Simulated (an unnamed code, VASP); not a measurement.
**Al2BN3: VASP beside the unnamed code**

```
Al B N
1.0
     2.96931    0.00000    0.00000
    -1.48466    2.57150    0.00000
     0.00000    0.00000   27.64041
Al B N
4 2 6
Cartesian
  1.4847 0.8572 2.2497
  1.4847 0.8572 11.5705
  0.0000 1.7143 25.3907
  0.0000 1.7143 16.0699
  1.4847 0.8572 20.7303
  0.0000 1.7143 6.9101
  0.0000 0.0000 2.2523
  0.0000 0.0000 11.5679
  0.0000 0.0000 20.7303
  0.0000 0.0000 25.3881
  0.0000 0.0000 6.9101
  0.0000 0.0000 16.0725
```

Alike in both runs: task relaxation of cell and atoms; functional PBE; k mesh 12 × 12 × 1; occupations gaussian, width 0.02 eV; no spin polarisation.

|  | VASP | unnamed code |
| --- | --- | --- |
| version | VASP 6.6.1 | unnamed code |
| potentials or method | VASP PAW PBE potentials, release 64 (Al, B, N) | scalar-relativistic, plane waves, PAW |
| plane-wave cutoff (eV) | 600 | 420 |
| valence electrons in the cell | 48 | 48 |

|  | VASP | unnamed code | unnamed code less VASP |
| --- | --- | --- | --- |
| gap on the k mesh at the Fermi level, each at its own relaxed structure (eV) | 2.27 | 2.27 | -0.001 |
| relaxed volume (Å³/atom) | 17.59 | 17.59 | 0.000 |
| relaxed length of the cell vector where the two differ most in proportion (Å) | 2.969 | 2.969 | 0.0000 |

Noted on VASP's run: the relaxation stopped at its first step, so nothing moved.

Time and hardware:

|  | VASP | unnamed code |
| --- | --- | --- |
| wall time | not given | 11 s |
| run on | 1 core | 1 thread |
| processor | Intel Xeon 8481C | Intel Xeon 6975P-C (Granite Rapids) |
| launch command | `mpirun -np 1 vasp_std > vasp.out` | `dft run input.yaml --threads 1 --pin off --max-ram 2560MiB --backend cpu --events-out ev --progress --plain --runs-dir out` |

Each run was timed once on a shared host, so it is rough. The unnamed code's time covers its whole relaxation, of 2 steps. The unnamed code was a development build.
